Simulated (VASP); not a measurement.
# Ge (I4_1/amd) in VASP: further runs

The runs below take Ge through single point, with PBEsol.

Everything below comes from runs of VASP 6.6.1. Logs are shortened: lines on timing, memory, paths and dates and some standing lists are left out, and cuts for length are marked.

### 1 The cell of the first run

The structure is tetragonal, space group I4_1/amd (No. 141). The conventional cell has a = 3.842 Å, b = 3.842 Å, c = 5.855 Å, α = 90.00°, β = 90.00°, γ = 90.00°. Ge (site symmetry -4m2) has 4 Ge at 2.41 Å within 3.2 Å.

### 2 Single point, PBEsol

INCAR reads:

```
PREC = Accurate
ENCUT = 410
EDIFF = 1E-6
ISMEAR = -1
SIGMA = 0.05
LREAL = F
LASPH = T
NELM = 120
ALGO = Normal
ISIF = 2
LWAVE = F
LCHARG = F
GGA = PS
NBANDS = 36
GGA_COMPAT = F
```

KPOINTS reads:

```
regular mesh
0
Gamma
  6 6 4
```

POSCAR reads:

```
Ge
1.0
    2.7163950000      2.7163950000      0.0000000000
   -2.7163950000      2.7163950000      0.0000000000
    0.0000000000      0.0000000000      5.8553228809
Ge
4
Direct
    0.0000000000      0.0000000000      0.0000000000
    0.5000000000      0.0000000000      0.2500000000
    0.0000000000      0.5000000000      0.7500000000
    0.5000000000      0.5000000000      0.5000000000
```

Potentials or basis: VASP PAW PBE potentials, release 64 (Ge_d).

Started as:

```
$ cat potpaw_PBE.64/Ge_d/POTCAR > POTCAR
$ mpirun -np 1 vasp_std > vasp.out
```

OUTCAR:

```text
PREC = Accurate
   ENCUT = 410
   EDIFF = 1E-6
   ISMEAR = -1
   LREAL = F
   LASPH = T
   NELM = 120
   ISIF = 2
   GGA = PS

 ion  position               nearest neighbor table
   1  0.000  0.000  0.000-   2 2.41   3 2.41   3 2.41   2 2.41
   2  0.500  0.000  0.250-   1 2.41   4 2.41   4 2.41   1 2.41
   3  0.000  0.500  0.750-   1 2.41   4 2.41   1 2.41   4 2.41
   4  0.500  0.500  0.500-   2 2.41   3 2.41   2 2.41   3 2.41

  LATTYP: Found a simple tetragonal cell.
 ALAT       =     3.8415626498
 C/A-ratio  =     1.5242034075

  Lattice vectors:

 A1 = (   2.7163950000,   2.7163950000,   0.0000000000)
 A2 = (  -2.7163950000,   2.7163950000,   0.0000000000)
 A3 = (   0.0000000000,   0.0000000000,   5.8553228809)

Analysis of symmetry for initial positions (statically):
=====================================================================
 Subroutine PRICEL returns following result:

  LATTYP: Found a body centered tetragonal cell.
 ALAT       =     3.8415626498
 C/A-ratio  =     1.5242034075

  Lattice vectors:

 A1 = (   2.7163950000,   0.0000000000,  -2.9276614404)
 A2 = (  -2.7163950000,   0.0000000000,  -2.9276614405)
 A3 = (   0.0000000000,   2.7163950000,   2.9276614405)

   2 primitive cells build up your supercell.

 Routine SETGRP: Setting up the symmetry group for a
 simple tetragonal supercell.

 Subroutine GETGRP returns: Found 16 space group operations
 (whereof  8 operations were pure point group operations)
 out of a pool of 16 trial point group operations.

The static configuration has the point symmetry D_2d.
 The point group associated with its full space group is D_4h.

Analysis of symmetry for dynamics (positions and initial velocities):
=====================================================================
 Subroutine PRICEL returns following result:

  LATTYP: Found a body centered tetragonal cell.
 ALAT       =     3.8415626498
 C/A-ratio  =     1.5242034075

  Lattice vectors:

 A1 = (   2.7163950000,   0.0000000000,  -2.9276614404)
 A2 = (  -2.7163950000,   0.0000000000,  -2.9276614405)
 A3 = (   0.0000000000,   2.7163950000,   2.9276614405)

   2 primitive cells build up your supercell.

 Routine SETGRP: Setting up the symmetry group for a
 simple tetragonal supercell.

 Subroutine GETGRP returns: Found 16 space group operations
 (whereof  8 operations were pure point group operations)
 out of a pool of 16 trial point group operations.

The dynamic configuration has the point symmetry D_2d.
 The point group associated with its full space group is D_4h.

 Subroutine INISYM returns: Found 16 space group operations
 (whereof  8 operations are pure point group operations),
 and found     2 'primitive' translations

----------------------------------------------------------------------------------------

                                     Primitive cell

  volume of cell :      43.2053

  direct lattice vectors                    reciprocal lattice vectors
     2.716395000  0.000000000 -2.927661440     0.184067487  0.184067487 -0.170784775
    -2.716395000  0.000000000 -2.927661440    -0.184067487  0.184067487 -0.170784775
     0.000000000  2.716395000  2.927661440     0.000000000  0.368134973  0.000000000

  length of vectors
     3.993745523  3.993745523  3.993745523     0.311334416  0.311334416  0.368134973

  position of ions in fractional coordinates (direct lattice)
     0.000000000  0.000000000  0.000000000
     0.250000000  0.750000000  0.500000000

  ion indices of the primitive-cell ions
   primitive index   ion index
                 1           1
                 2           2

----------------------------------------------------------------------------------------

 KPOINTS: regular mesh

Automatic generation of k-mesh.
 Grid dimensions read from file:
 generate k-points for:    6    6    4

 Generating k-lattice:

  Cartesian coordinates                     Fractional coordinates (reciprocal lattice)
     0.030677914  0.030677914  0.000000000     0.166666667  0.000000000  0.000000000
    -0.030677914  0.030677914  0.000000000     0.000000000  0.166666667  0.000000000
     0.000000000  0.000000000  0.042696194     0.000000000  0.000000000  0.250000000

  Length of vectors
     0.043385123  0.043385123  0.042696194

  Shift w.r.t. Gamma in fractional coordinates (k-lattice)
     0.000000000  0.000000000  0.000000000

 Subroutine IBZKPT returns following result:
 ===========================================

 Found     30 irreducible k-points:

 Following reciprocal coordinates:
            Coordinates               Weight
  0.000000  0.000000  0.000000      1.000000
  0.166667  0.000000  0.000000      4.000000
  0.333333  0.000000  0.000000      4.000000
  0.500000  0.000000  0.000000      2.000000
  0.166667  0.166667  0.000000      4.000000
  0.333333  0.166667  0.000000      8.000000
[... 16 lines left out ...]
  0.333333  0.000000  0.500000      4.000000
  0.500000  0.000000  0.500000      2.000000
 [... further k-points ...]
   k-points           NKPTS =     30   k-points in BZ     NKDIM =     30   number of bands    NBANDS=     36
   number of dos      NEDOS =    301   number of ions     NIONS =      4
   total plane-waves  NPLWV =  31360
   dimension x,y,z NGX =    28 NGY =   28 NGZ =   40
   dimension x,y,z NGXF=    56 NGYF=   56 NGZF=   80
   ions per type =               4
   NGX,Y,Z   is equivalent  to a cutoff of  12.12, 12.12, 11.36 a.u.
   NGXF,Y,Z  is equivalent  to a cutoff of  24.23, 24.23, 22.71 a.u.
 SYSTEM =  unknown system
   PREC   = accura    normal or accurate (medium, high low for compatibility)
   ISTART =      0    job   : 0-new  1-cont  2-samecut
   ICHARG =      2    charge: 1-file 2-atom 10-const
   ISPIN  =      1    spin polarized calculation?
   LNONCOLLINEAR =      F non collinear calculations
   LSORBIT =      F    spin-orbit coupling
   LASPH  =      T    aspherical Exc in radial PAW
   ENCUT  =  410.0 eV  30.13 Ry    5.49 a.u.   6.34  6.34  9.67*2*pi/ulx,y,z
   NELM   =    120;   NELMIN=  2; NELMDL= -5     # of ELM steps
   EDIFF  = 0.1E-05   stopping-criterion for ELM
   LREAL  =      F    real-space projection
   EDIFFG = 0.1E-04   stopping-criterion for IOM
   NSW    =      0    number of steps for IOM
   IBRION =     -1    ionic relax: 0-MD 1-quasi-New 2-CG
   NFREE  =      0    steps in history (QN), initial steepest desc. (CG)
   ISIF   =      2    stress and relaxation
   ISYM   =      2    0-nonsym 1-usesym 2-fastsym
   POTIM  = 0.5000    time-step for ionic-motion
   TEBEG  =    0.0;   TEEND  =   0.0 temperature during run
   PSTRESS=    0.0 pullay stress
   NELECT =      56.0000    total number of electrons
   NUPDOWN=      -1.0000    fix difference up-down
   EMIN   =  10.00;   EMAX   =-10.00  energy-range for DOS
   EFERMI =   0.00;   METHOD = LEGACY
   ISMEAR =    -1;   SIGMA  =   0.05  broadening in eV -4-tet -1-fermi 0-gaus
   EFERMI_NEDOS =   21; number of points for ismear=-14 and -15
   IALGO  =     38    algorithm
   IMIX   =      4    mixing-type and parameters
     AMIX     =   0.40;   BMIX     =  1.00
     AMIX_MAG =   1.60;   BMIX_MAG =  1.00
  volume/ion in A,a.u.               =      21.60       145.78
  Fermi-wavevector in a.u.,A,eV,Ry     =   1.416713  2.677200 27.307931  2.007076
  Thomas-Fermi vector in A             =   2.538019
   LORBIT       =      0    0 simple, 1 ext, 2 COOP (PROOUT), +10 PAW based schemes
   GGA     = PS    functional components
   LHFCALC =     F    Hartree Fock is set to
   AEXX    =    0.0000 exact exchange contribution
   IVDW    =     0    specifies the selected vdW correction
   LEPSILON=     F    determine dielectric tensor
   LRPA    =     F    only Hartree local field effects (RPA)
 non-spin polarized calculation
  energy-cutoff  :      410.00
  volume of cell :       86.41
 maximum number of plane-waves:      1648
 NGX is ok and might be reduce to    28
   NGX = 13   NGY = 13   NGZ = 19

 number of electron      55.9999983 magnetization

 Free energy of the ion-electron system (eV)
  ---------------------------------------------------
  ext. energy  EPLUGINS =         0.00000000
  ---------------------------------------------------
  free energy    TOTEN  =       -19.56169769 eV

  energy without entropy =      -19.55675444  energy(sigma->0) =      -19.55922607

 E-fermi :   5.4870     XC(G=0): -10.3586

 val. band max:        5.4790428456   @ k =   0.5000   0.0000   0.5000
 cond. band min:       5.5489242777   @ k =   0.0000   0.0000   0.0000
 fundamental gap:      0.0698814321
 Fermi energy:         5.4870163566

 k-point     1 :       0.0000    0.0000    0.0000
  band No.  band energies     occupation
      1     -19.5532      2.00000
      2     -19.5532      2.00000
      3     -19.5074      2.00000
      4     -19.5074      2.00000
      5     -19.4844      2.00000
      6     -19.4662      2.00000
[... 28 lines left out ...]
     35      11.6828      0.00000
     36      14.0182      0.00000

 k-point     2 :       0.1667    0.0000    0.0000
  band No.  band energies     occupation
      1     -19.5597      2.00000
      2     -19.5534      2.00000
      3     -19.5197      2.00000
      4     -19.5008      2.00000
      5     -19.4901      2.00000
      6     -19.4594      2.00000
[... 28 lines left out ...]
     35      12.8382      0.00000
     36      13.6719      0.00000

 k-point     3 :       0.3333    0.0000    0.0000
  band No.  band energies     occupation
      1     -19.5562      2.00000
      2     -19.5527      2.00000
      3     -19.5372      2.00000
      4     -19.5082      2.00000
      5     -19.4788      2.00000
      6     -19.4562      2.00000
[... 28 lines left out ...]
     35      11.7915      0.00000
     36      11.9791      0.00000

 k-point     4 :       0.5000    0.0000    0.0000
  band No.  band energies     occupation
      1     -19.5482      2.00000
      2     -19.5482      2.00000
      3     -19.5346      2.00000
      4     -19.5346      2.00000
      5     -19.4589      2.00000
      6     -19.4589      2.00000
[... 28 lines left out ...]
     35      10.6000      0.00000
     36      10.6000      0.00000

 k-point     5 :       0.1667    0.1667    0.0000
  band No.  band energies     occupation
      1     -19.5585      2.00000
      2     -19.5585      2.00000
      3     -19.5152      2.00000
      4     -19.5114      2.00000
      5     -19.4945      2.00000
      6     -19.4467      2.00000
[... 655 lines left out ...]
 k-point    22 :       0.1667    0.0000    0.5000
  band No.  band energies     occupation
      1     -19.5364      2.00000
      2     -19.5364      2.00000
      3     -19.5342      2.00000
      4     -19.5342      2.00000
      5     -19.4998      2.00000
      6     -19.4998      2.00000
[... 28 lines left out ...]
     35      10.8314      0.00000
     36      10.8314      0.00000

 k-point    23 :       0.3333    0.0000    0.5000
  band No.  band energies     occupation
      1     -19.5376      2.00000
      2     -19.5376      2.00000
      3     -19.5268      2.00000
      4     -19.5268      2.00000
      5     -19.4851      2.00000
      6     -19.4851      2.00000
[... 28 lines left out ...]
     35      12.6247      0.00000
     36      12.6247      0.00000

 k-point    24 :       0.5000    0.0000    0.5000
  band No.  band energies     occupation
      1     -19.5392      2.00000
      2     -19.5392      2.00000
      3     -19.5135      2.00000
      4     -19.5135      2.00000
      5     -19.4849      2.00000
      6     -19.4849      2.00000
[... 28 lines left out ...]
     35      12.3764      0.00000
     36      12.3764      0.00000

 [... further k-points ...]

------------------------ aborting loop because EDIFF is reached ----------------------------------------

  FORCE on cell =-STRESS in cart. coord.  units (eV):
  Direction    XX          YY          ZZ          XY          YZ          ZX
  --------------------------------------------------------------------------------------
  -------------------------------------------------------------------------------------
  Total        3.2188634      3.2188634     -0.2301430      0.0000000      0.0000000      0.0000000
  in kB       59.6824216     59.6824216     -4.2671870      0.0000000      0.0000000      0.0000000
  external PRESSURE =      38.3658854 kB  Pullay stress =       0.0000000 kB

 VOLUME and BASIS-vectors are now :
 -----------------------------------------------------------------------------
  energy-cutoff  :      410.00
  volume of cell :       86.41
      direct lattice vectors                 reciprocal lattice vectors
     2.716395000  2.716395000  0.000000000     0.184067487  0.184067487  0.000000000
    -2.716395000  2.716395000  0.000000000    -0.184067487  0.184067487  0.000000000
     0.000000000  0.000000000  5.855322881     0.000000000  0.000000000  0.170784775

 POSITION                                       TOTAL-FORCE (eV/Angst)
 -----------------------------------------------------------------------------------
      0.00000      0.00000      0.00000         0.000000      0.000000     -0.000000
      1.35820      1.35820      1.46383         0.000000      0.000000     -0.000000
     -1.35820      1.35820      4.39149        -0.000000     -0.000000      0.000000
      0.00000      2.71639      2.92766        -0.000000     -0.000000     -0.000000
 -----------------------------------------------------------------------------------
    total drift:                               -0.000000      0.000000      0.000000

  FREE ENERGIE OF THE ION-ELECTRON SYSTEM (eV)
  ---------------------------------------------------
  free  energy   TOTEN  =       -19.5616976901 eV

  energy  without entropy=      -19.5567544435  energy(sigma->0) =      -19.55922607
```

It took 59 s on 1 thread of Intel Xeon 8481C, shared host; peak memory 0.19 GiB.

Results:

```
Free energy            : -19.5617 eV
Pressure               : 3.8 GPa
Band gap on the k mesh : zero (bands 28 and 29 overlap by 0.07 eV)
```

Levels at points of the mesh, in eV from the Fermi level:
```csv
k point,band 25,band 26,band 27,band 28,band 29,band 30,band 31,band 32
"(0.00, 0.00, 0.00)",-3.02,-0.59,0.06,0.06,0.21,0.88,0.88,2.31
"(0.50, 0.00, 0.00)",-4.53,-4.53,-1.34,-1.34,2.29,2.29,4.63,4.63
"(0.50, 0.50, 0.00)",-3.57,-3.57,-3.57,-3.57,0.25,0.25,0.25,0.25
"(0.00, 0.00, 0.50)",-2.01,-2.01,-2.01,-2.01,1.21,1.21,2.63,2.63
"(0.50, 0.00, 0.50)",-2.00,-2.00,-1.26,-1.26,-0.01,-0.01,3.47,3.47
"(0.50, 0.50, 0.50)",-4.30,-4.30,-4.30,-4.30,3.63,3.63,3.63,3.63
```

Caveat: the stress differs along the axes, from -0 to 6 GPa; semilocal functionals underestimate gaps, and a narrow one can read as zero; the PAW data sets were made with another functional, which shifts forces and pressure a little.

### 3 Single point, PBEsol

INCAR reads:

```
SYSTEM = Ge
PREC = Accurate
ENCUT = 410
EDIFF = 1E-6
ISMEAR = -1
SIGMA = 0.05
LREAL = .FALSE.
LASPH = .TRUE.
NELM = 120
ALGO = Normal
ISIF = 2
LWAVE = .FALSE.
LCHARG = .FALSE.
GGA = PS
NBANDS = 36
GGA_COMPAT = .FALSE.
```

KPOINTS reads:

```
regular mesh
0
G
  6 6 4
  0 0 0
```

Changes to POSCAR since step 2:

```diff
@@ -4,3 +4,3 @@
    -2.7163950000      2.7163950000      0.0000000000
-    0.0000000000      0.0000000000      5.8553228809
+    0.0000000000      0.0000000000      5.8576940000
 Ge
```

Potentials or basis: VASP PAW PBE potentials, release 64 (Ge_d).

Started as:

```
$ cat potpaw_PBE.64/Ge_d/POTCAR > POTCAR
$ mpirun -np 1 vasp_std > vasp.out
```

Wall time 45 s (1 thread of Intel Xeon 8481C, shared host); peak memory 0.19 GiB.

It converged, with:

```yaml
Free_energy: -19.5618 eV
Pressure: 3.8 GPa
Band_gap_on_the_k_mesh: zero (bands 28 and 29 overlap by 0.07 eV)
```

Stress tensor (GPa, compression positive):
```
 5.95  0.00  0.00
 0.00  5.95  0.00
 0.00  0.00 -0.47
```

Levels at points of the mesh, in eV from the Fermi level:
| k point | band 25 | band 26 | band 27 | band 28 | band 29 | band 30 | band 31 | band 32 |
| --- | --- | --- | --- | --- | --- | --- | --- | --- |
| (0.00, 0.00, 0.00) | -3.02 | -0.59 | 0.06 | 0.06 | 0.21 | 0.88 | 0.88 | 2.31 |
| (0.50, 0.00, 0.00) | -4.52 | -4.52 | -1.34 | -1.34 | 2.29 | 2.29 | 4.63 | 4.63 |
| (0.50, 0.50, 0.00) | -3.57 | -3.57 | -3.57 | -3.57 | 0.25 | 0.25 | 0.25 | 0.25 |
| (0.00, 0.00, 0.50) | -2.01 | -2.01 | -2.01 | -2.01 | 1.21 | 1.21 | 2.63 | 2.63 |
| (0.50, 0.00, 0.50) | -2.00 | -2.00 | -1.26 | -1.26 | -0.01 | -0.01 | 3.47 | 3.47 |
| (0.50, 0.50, 0.50) | -4.30 | -4.30 | -4.30 | -4.30 | 3.63 | 3.63 | 3.63 | 3.63 |

Caveat: the stress differs along the axes, from -0 to 6 GPa; semilocal functionals underestimate gaps, and a narrow one can read as zero; the PAW data sets were made with another functional, which shifts forces and pressure a little.

The gap in the log of VASP goes by the Fermi energy; the results here count the filled bands.